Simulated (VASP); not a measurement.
# SiO2 (P4_2/mnm) in VASP: further runs

The runs below take SiO2 through single point, with PBE.

Everything below comes from runs of VASP 6.6.1. Logs are shortened: lines on timing, memory, paths and dates and some standing lists are left out, and cuts for length are marked.

### 1 The cell of the first run

The structure is tetragonal, space group P4_2/mnm (No. 136). The conventional cell has a = 4.356 Å, b = 4.356 Å, c = 2.654 Å, α = 90.00°, β = 90.00°, γ = 90.00°. Si (site symmetry mmm) has 6 O at 1.77 to 1.92 Å within 2.3 Å. Within 2.4 Å of O (site symmetry m2m) lie 3 Si at 1.77 to 1.92 Å and 1 O at 2.33 Å.

### 2 Single point, PBE

Contents of INCAR:

```
SYSTEM = SiO2
PREC     = Accurate       ! precision mode
ENCUT    = 600            ! plane-wave cutoff, eV
EDIFF    = 1E-6           ! SCF threshold, eV
ISMEAR   = 0              ! smearing method
SIGMA    = 0.02           ! smearing width, eV
LREAL    = .FALSE.        ! projectors in reciprocal space
LASPH    = .TRUE.         ! aspherical terms in the spheres
NELM     = 120            ! most SCF steps
ALGO     = Normal         ! electronic algorithm
ISIF     = 2              ! what is computed and relaxed
LWAVE    = .FALSE.        ! write WAVECAR
LCHARG   = .FALSE.        ! write CHGCAR
GGA      = PE             ! functional
NBANDS   = 25             ! bands
GGA_COMPAT= .FALSE.
```

Contents of KPOINTS:

```
Automatic mesh
0
G
  6 6 8
  0 0 0
```

Contents of POSCAR:

```
SiO2
1.0
    4.3563601549      0.0000000000      0.0000000000
    0.0000000000      4.3563601549      0.0000000000
    0.0000000000      0.0000000000      2.6538760830
Si O
2 4
Direct
    0.0000000000      0.0000000000      0.0000000000
    0.5000000000      0.5000000000      0.5000000000
    0.6891211464      0.6891211464      0.0000000000
    0.3108788536      0.3108788536      0.0000000000
    0.8108788536      0.1891211464      0.5000000000
    0.1891211464      0.8108788536      0.5000000000
```

Potentials or basis: VASP PAW PBE potentials, release 64 (Si, O).

Run with:

```bash
$ cat potpaw_PBE.64/Si/POTCAR potpaw_PBE.64/O/POTCAR > POTCAR
$ mpirun -np 1 vasp_std > vasp.out
```

OUTCAR:

```text
SYSTEM = SiO2
   PREC = Accurate
   ENCUT = 600
   EDIFF = 1E-6
   ISMEAR = 0
   LREAL = .FALSE.
   LASPH = .TRUE.
   NELM = 120
   ISIF = 2
   GGA = PE

 ion  position               nearest neighbor table
   1  0.000  0.000  0.000-   5 1.77   6 1.77   5 1.77   6 1.77   3 1.92   4 1.92
   2  0.500  0.500  0.500-   3 1.77   4 1.77   3 1.77   4 1.77   5 1.92   6 1.92
   3  0.689  0.689  0.000-   2 1.77   2 1.77   1 1.92
   4  0.311  0.311  0.000-   2 1.77   2 1.77   1 1.92
   5  0.811  0.189  0.500-   1 1.77   1 1.77   2 1.92
   6  0.189  0.811  0.500-   1 1.77   1 1.77   2 1.92

  LATTYP: Found a simple tetragonal cell.
 ALAT       =     4.3563601549
 C/A-ratio  =     0.6091957480

  Lattice vectors:

 A1 = (   4.3563601549,   0.0000000000,   0.0000000000)
 A2 = (   0.0000000000,   4.3563601549,   0.0000000000)
 A3 = (   0.0000000000,   0.0000000000,   2.6538760830)

Analysis of symmetry for initial positions (statically):
=====================================================================
 Subroutine PRICEL returns:
 Original cell was already a primitive cell.

 Routine SETGRP: Setting up the symmetry group for a
 simple tetragonal supercell.

 Subroutine GETGRP returns: Found 16 space group operations
 (whereof  8 operations were pure point group operations)
 out of a pool of 16 trial point group operations.

The static configuration has the point symmetry D_2h.
 The point group associated with its full space group is D_4h.

Analysis of symmetry for dynamics (positions and initial velocities):
=====================================================================
 Subroutine PRICEL returns:
 Original cell was already a primitive cell.

 Routine SETGRP: Setting up the symmetry group for a
 simple tetragonal supercell.

 Subroutine GETGRP returns: Found 16 space group operations
 (whereof  8 operations were pure point group operations)
 out of a pool of 16 trial point group operations.

The dynamic configuration has the point symmetry D_2h.
 The point group associated with its full space group is D_4h.

 Subroutine INISYM returns: Found 16 space group operations
 (whereof  8 operations are pure point group operations),
 and found     1 'primitive' translations

----------------------------------------------------------------------------------------

                                     Primitive cell

  volume of cell :      50.3649

  direct lattice vectors                    reciprocal lattice vectors
     4.356360155  0.000000000  0.000000000     0.229549432  0.000000000  0.000000000
     0.000000000  4.356360155  0.000000000     0.000000000  0.229549432  0.000000000
     0.000000000  0.000000000  2.653876083     0.000000000  0.000000000  0.376807345

  length of vectors
     4.356360155  4.356360155  2.653876083     0.229549432  0.229549432  0.376807345

  position of ions in fractional coordinates (direct lattice)
     0.000000000  0.000000000  0.000000000
     0.500000000  0.500000000  0.500000000
     0.689121146  0.689121146  0.000000000
     0.310878854  0.310878854  0.000000000
     0.810878854  0.189121146  0.500000000
     0.189121146  0.810878854  0.500000000

  ion indices of the primitive-cell ions
   primitive index   ion index
                 1           1
                 2           2
                 3           3
                 4           4
                 5           5
                 6           6

----------------------------------------------------------------------------------------

 KPOINTS: Automatic mesh

Automatic generation of k-mesh.
 Grid dimensions read from file:
 generate k-points for:    6    6    8

 Generating k-lattice:

  Cartesian coordinates                     Fractional coordinates (reciprocal lattice)
     0.038258239  0.000000000  0.000000000     0.166666667  0.000000000  0.000000000
     0.000000000  0.038258239  0.000000000     0.000000000  0.166666667  0.000000000
     0.000000000  0.000000000  0.047100918     0.000000000  0.000000000  0.125000000

  Length of vectors
     0.038258239  0.038258239  0.047100918

  Shift w.r.t. Gamma in fractional coordinates (k-lattice)
     0.000000000  0.000000000  0.000000000

 Subroutine IBZKPT returns following result:
 ===========================================

 Found     50 irreducible k-points:

 Following reciprocal coordinates:
            Coordinates               Weight
  0.000000  0.000000  0.000000      1.000000
  0.166667  0.000000  0.000000      4.000000
  0.333333  0.000000  0.000000      4.000000
  0.500000  0.000000  0.000000      2.000000
  0.166667  0.166667  0.000000      4.000000
  0.333333  0.166667  0.000000      8.000000
[... 16 lines left out ...]
  0.333333  0.000000  0.250000      8.000000
  0.500000  0.000000  0.250000      4.000000
 [... further k-points ...]
   k-points           NKPTS =     50   k-points in BZ     NKDIM =     50   number of bands    NBANDS=     25
   number of dos      NEDOS =    301   number of ions     NIONS =      6
   total plane-waves  NPLWV =  31104
   dimension x,y,z NGX =    36 NGY =   36 NGZ =   24
   dimension x,y,z NGXF=    72 NGYF=   72 NGZF=   48
   ions per type =               2   4
   NGX,Y,Z   is equivalent  to a cutoff of  13.74, 13.74, 15.03 a.u.
   NGXF,Y,Z  is equivalent  to a cutoff of  27.48, 27.48, 30.07 a.u.
 SYSTEM =  SiO2
   PREC   = accura    normal or accurate (medium, high low for compatibility)
   ISTART =      0    job   : 0-new  1-cont  2-samecut
   ICHARG =      2    charge: 1-file 2-atom 10-const
   ISPIN  =      1    spin polarized calculation?
   LNONCOLLINEAR =      F non collinear calculations
   LSORBIT =      F    spin-orbit coupling
   LASPH  =      T    aspherical Exc in radial PAW
   ENCUT  =  600.0 eV  44.10 Ry    6.64 a.u.   8.70  8.70  5.30*2*pi/ulx,y,z
   NELM   =    120;   NELMIN=  2; NELMDL= -5     # of ELM steps
   EDIFF  = 0.1E-05   stopping-criterion for ELM
   LREAL  =      F    real-space projection
   EDIFFG = 0.1E-04   stopping-criterion for IOM
   NSW    =      0    number of steps for IOM
   IBRION =     -1    ionic relax: 0-MD 1-quasi-New 2-CG
   NFREE  =      0    steps in history (QN), initial steepest desc. (CG)
   ISIF   =      2    stress and relaxation
   ISYM   =      2    0-nonsym 1-usesym 2-fastsym
   POTIM  = 0.5000    time-step for ionic-motion
   TEBEG  =    0.0;   TEEND  =   0.0 temperature during run
   PSTRESS=    0.0 pullay stress
   NELECT =      32.0000    total number of electrons
   NUPDOWN=      -1.0000    fix difference up-down
   EMIN   =  10.00;   EMAX   =-10.00  energy-range for DOS
   EFERMI =   0.00;   METHOD = LEGACY
   ISMEAR =     0;   SIGMA  =   0.02  broadening in eV -4-tet -1-fermi 0-gaus
   EFERMI_NEDOS =   21; number of points for ismear=-14 and -15
   IALGO  =     38    algorithm
   IMIX   =      4    mixing-type and parameters
     AMIX     =   0.40;   BMIX     =  1.00
     AMIX_MAG =   1.60;   BMIX_MAG =  1.00
  volume/ion in A,a.u.               =       8.39        56.65
  Fermi-wavevector in a.u.,A,eV,Ry     =   1.407393  2.659587 26.949813  1.980755
  Thomas-Fermi vector in A             =   2.529657
   LORBIT       =      0    0 simple, 1 ext, 2 COOP (PROOUT), +10 PAW based schemes
   GGA     = PE    functional components
   LHFCALC =     F    Hartree Fock is set to
   AEXX    =    0.0000 exact exchange contribution
   IVDW    =     0    specifies the selected vdW correction
   LEPSILON=     F    determine dielectric tensor
   LRPA    =     F    only Hartree local field effects (RPA)
 non-spin polarized calculation
 Gauss-broadening in eV      SIGMA  =   0.02
  energy-cutoff  :      600.00
  volume of cell :       50.36
 maximum number of plane-waves:      1720
 NGX is ok and might be reduce to    36
   NGX = 17   NGY = 17   NGZ = 11

 number of electron      32.0000011 magnetization

 Free energy of the ion-electron system (eV)
  ---------------------------------------------------
  ext. energy  EPLUGINS =         0.00000000
  ---------------------------------------------------
  free energy    TOTEN  =       -46.23202417 eV

  energy without entropy =      -46.23202417  energy(sigma->0) =      -46.23202417

 E-fermi :   7.1325     XC(G=0): -11.8311

 val. band max:        7.0150432878   @ k =   0.0000   0.0000   0.0000
 cond. band min:      11.6862291467   @ k =   0.0000   0.0000   0.0000
 fundamental gap:      4.6711858589
 Fermi energy:         7.1324627514

 k-point     1 :       0.0000    0.0000    0.0000
  band No.  band energies     occupation
      1     -14.7737      2.00000
      2     -11.6732      2.00000
      3     -11.5232      2.00000
      4     -11.5232      2.00000
      5      -3.0282      2.00000
      6       0.9983      2.00000
[... 17 lines left out ...]
     24      19.7568      0.00000
     25      21.9347      0.00000

 k-point     2 :       0.1667    0.0000    0.0000
  band No.  band energies     occupation
      1     -14.6488      2.00000
      2     -12.2538      2.00000
      3     -11.4665      2.00000
      4     -11.1799      2.00000
      5      -2.8724      2.00000
      6       0.2572      2.00000
[... 17 lines left out ...]
     24      19.3978      0.00000
     25      21.7767      0.00000

 k-point     3 :       0.3333    0.0000    0.0000
  band No.  band energies     occupation
      1     -14.2846      2.00000
      2     -13.0030      2.00000
      3     -11.3179      2.00000
      4     -11.0556      2.00000
      5      -2.4259      2.00000
      6      -0.7977      2.00000
[... 17 lines left out ...]
     24      20.2089      0.00000
     25      21.5082      0.00000

 k-point     4 :       0.5000    0.0000    0.0000
  band No.  band energies     occupation
      1     -13.7147      2.00000
      2     -13.7147      2.00000
      3     -11.1440      2.00000
      4     -11.1440      2.00000
      5      -1.7219      2.00000
      6      -1.7219      2.00000
[... 17 lines left out ...]
     24      20.8674      0.00000
     25      21.2235      0.00000

 k-point     5 :       0.1667    0.1667    0.0000
  band No.  band energies     occupation
      1     -14.5280      2.00000
      2     -12.4425      2.00000
      3     -11.5875      2.00000
      4     -11.0672      2.00000
      5      -2.6939      2.00000
      6       0.1738      2.00000
[... 17 lines left out ...]
     24      19.5775      0.00000
     25      21.7702      0.00000

 k-point     6 :       0.3333    0.1667    0.0000
  band No.  band energies     occupation
      1     -14.1776      2.00000
      2     -12.9971      2.00000
      3     -11.5078      2.00000
      4     -11.0939      2.00000
      5      -2.1985      2.00000
      6      -0.5860      2.00000
[... 17 lines left out ...]
     24      20.1399      0.00000
     25      21.4325      0.00000
[... 393 lines left out ...]
 k-point    21 :       0.0000    0.0000    0.2500
  band No.  band energies     occupation
      1     -13.9969      2.00000
      2     -11.5282      2.00000
      3     -11.1331      2.00000
      4     -11.1331      2.00000
      5      -2.8065      2.00000
      6       0.7527      2.00000
[... 17 lines left out ...]
     24      20.7200      0.00000
     25      20.9148      0.00000

 k-point    22 :       0.1667    0.0000    0.2500
  band No.  band energies     occupation
      1     -13.8846      2.00000
      2     -11.8733      2.00000
      3     -11.0983      2.00000
      4     -10.9786      2.00000
      5      -2.5762      2.00000
      6       0.3243      2.00000
[... 17 lines left out ...]
     24      20.4878      0.00000
     25      20.9242      0.00000

 k-point    23 :       0.3333    0.0000    0.2500
  band No.  band energies     occupation
      1     -13.5600      2.00000
      2     -12.4621      2.00000
      3     -11.0106      2.00000
      4     -10.8859      2.00000
      5      -1.9570      2.00000
      6      -0.2593      2.00000
[... 17 lines left out ...]
     24      19.9446      0.00000
     25      20.6243      0.00000

 k-point    24 :       0.5000    0.0000    0.2500
  band No.  band energies     occupation
      1     -13.0619      2.00000
      2     -13.0619      2.00000
      3     -10.9176      2.00000
      4     -10.9176      2.00000
      5      -1.1125      2.00000
      6      -1.1125      2.00000
[... 17 lines left out ...]
     24      19.9448      0.00000
     25      20.5172      0.00000

 [... further k-points ...]

------------------------ aborting loop because EDIFF is reached ----------------------------------------

  FORCE on cell =-STRESS in cart. coord.  units (eV):
  Direction    XX          YY          ZZ          XY          YZ          ZX
  --------------------------------------------------------------------------------------
  -------------------------------------------------------------------------------------
  Total       -3.3509825     -3.3509825      0.1595466      0.0000000      0.0000000      0.0000000
  in kB     -106.5993486   -106.5993486      5.0753948      0.0000000      0.0000000      0.0000000
  external PRESSURE =     -69.3744341 kB  Pullay stress =       0.0000000 kB

 VOLUME and BASIS-vectors are now :
 -----------------------------------------------------------------------------
  energy-cutoff  :      600.00
  volume of cell :       50.36
      direct lattice vectors                 reciprocal lattice vectors
     4.356360155  0.000000000  0.000000000     0.229549432  0.000000000  0.000000000
     0.000000000  4.356360155  0.000000000     0.000000000  0.229549432  0.000000000
     0.000000000  0.000000000  2.653876083     0.000000000  0.000000000  0.376807345

 POSITION                                       TOTAL-FORCE (eV/Angst)
 -----------------------------------------------------------------------------------
      0.00000      0.00000      0.00000         0.000000     -0.000000      0.000000
      2.17818      2.17818      1.32694         0.000000     -0.000000      0.000000
      3.00206      3.00206      0.00000         0.021234      0.021234      0.000000
      1.35430      1.35430      0.00000        -0.021234     -0.021234     -0.000000
      3.53248      0.82388      1.32694        -0.021234      0.021234      0.000000
      0.82388      3.53248      1.32694         0.021234     -0.021234     -0.000000
 -----------------------------------------------------------------------------------
    total drift:                                0.000000     -0.000000     -0.000000

  FREE ENERGIE OF THE ION-ELECTRON SYSTEM (eV)
  ---------------------------------------------------
  free  energy   TOTEN  =       -46.2320241676 eV

  energy  without entropy=      -46.2320241676  energy(sigma->0) =      -46.23202417
```

Run time: 96 s. Hardware: 1 thread of Intel Xeon 8481C, shared host; peak memory 0.21 GiB.

What came out:

| Quantity | Value |
| --- | --- |
| Free energy | -46.2320 eV |
| Pressure | -6.9 GPa |
| Largest force | 0.030 eV/Å |
| Band gap on the k mesh | 4.67 eV |

Forces on the atoms (eV/Å):
```
Si   0.000  0.000  0.000
Si   0.000  0.000  0.000
O    0.021  0.021  0.000
O   -0.021 -0.021  0.000
O   -0.021  0.021  0.000
O    0.021 -0.021  0.000
```

Caveat: the stress differs along the axes, from -11 to 1 GPa. A k mesh can miss the band edges.

### 3 Single point, PBE

This run uses another cell than the first one, of 8.33 Å³/atom.

Contents of INCAR:

```
SYSTEM = SiO2
PREC = Accurate ; ENCUT = 600
EDIFF = 1E-6 ; ISMEAR = 0
SIGMA = 0.1 ; LREAL = .FALSE.
LASPH = .TRUE. ; NELM = 120
ALGO = Normal ; ISIF = 2
LWAVE = .FALSE. ; LCHARG = .FALSE.
GGA = PE ; NBANDS = 25
GGA_COMPAT = .FALSE.
```

Contents of KPOINTS:

```
Automatic mesh
0
G
  4 4 6
  0 0 0
```

Contents of POSCAR:

```
SiO2
1.0
    4.3563601549      0.0000000000      0.0000000000
    0.0000000000      4.3563601549      0.0000000000
    0.0000000000      0.0000000000      2.6338194923
Si O
2 4
Direct
    0.0000000000      0.0000000000      0.0000000000
    0.5000000000      0.5000000000      0.5000000000
    0.6940000000      0.6940000000      0.0000000000
    0.3060000000      0.3060000000      0.0000000000
    0.8060000000      0.1940000000      0.5000000000
    0.1940000000      0.8060000000      0.5000000000
```

Potentials or basis: VASP PAW PBE potentials, release 64 (Si, O).

Run with:

```bash
$ cat potpaw_PBE.64/Si/POTCAR potpaw_PBE.64/O/POTCAR > POTCAR
$ mpirun -np 1 vasp_std > vasp.out
```

Run time: 30 s. Hardware: 1 thread of Intel Xeon 8481C, shared host; peak memory 0.18 GiB.

Results (log left out):

| Property | Result |
| --- | --- |
| Free energy | -46.1757 eV |
| Pressure | -7.8 GPa |
| Largest force | 0.782 eV/Å |
| Band gap on the k mesh | 4.54 eV |

Forces on the atoms (eV/Å):
```
Si   0.000  0.000  0.000
Si   0.000  0.000  0.000
O   -0.553 -0.553  0.000
O    0.553  0.553  0.000
O    0.553 -0.553  0.000
O   -0.553  0.553  0.000
```

Stress tensor (GPa, compression positive):
```
-14.62   0.00   0.00
  0.00 -14.62   0.00
  0.00   0.00   5.98
```

Levels at points of the mesh, in eV from the valence-band top:
```csv
k point,band 14,band 15,band 16,band 17,band 18,band 19
"(0.00, 0.00, 0.00)",-0.88,-0.88,0.00,4.54,7.28,8.58
"(0.50, 0.00, 0.00)",-2.28,-1.05,-1.05,7.10,7.10,9.32
"(0.50, 0.50, 0.00)",-2.38,-2.19,-2.19,7.02,7.02,10.04
"(0.00, 0.00, 0.50)",-2.56,-2.41,-2.41,8.06,8.06,11.48
"(0.50, 0.00, 0.50)",-2.18,-1.57,-1.57,7.91,7.91,8.68
"(0.50, 0.50, 0.50)",-1.71,-1.39,-1.39,6.20,6.20,10.29
```

Caveat: the stress differs along the axes, from -15 to 6 GPa.
